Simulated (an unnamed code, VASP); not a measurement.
# Two plane-wave programs on Ti

```
Ti
1.0
     0.00000    2.00053    2.00053
     2.00053    0.00000    2.00053
     2.00053    2.00053    0.00000
Ti
1
Direct
  0.00000 0.00000 0.00000
```

Alike in both runs: task single point; functional LDA; k mesh 20 × 20 × 20; occupations gaussian, width 0.15 eV; no spin polarisation.

|  | VASP | unnamed code |
| --- | --- | --- |
| version | VASP 6.6.1 | unnamed code |
| potentials or method | VASP PAW LDA potentials, release 64 (Ti_sv), cutoff 520 eV | scalar-relativistic, plane waves, PAW |
| valence electrons in the cell | 12 | 12 |

```tsv
	VASP	unnamed code	unnamed code less VASP
gap on the k mesh at the Fermi level (eV)	none	none	-
pressure (GPa)	0.0	0.1	+0.12
```

LDA's correlation is that of Perdew and Zunger in VASP and of Perdew and Wang (1992) in the unnamed code. A gap of «none» marks a metal or a gap that the smearing closes.

Cost of the runs:

- unnamed code: 1.4 s of wall time on 1 thread of an AMD EPYC 9R45 (Zen 5), started by `dft run input.yaml --threads 1 --pin off --max-ram 2048MiB --backend cpu --events-out ev --progress --plain --runs-dir out`.

Each time is that of a single run on a shared host, so it is rough. A run may also have computed things that aren't shown. The unnamed code was a development build. These times show the scale of the cost.
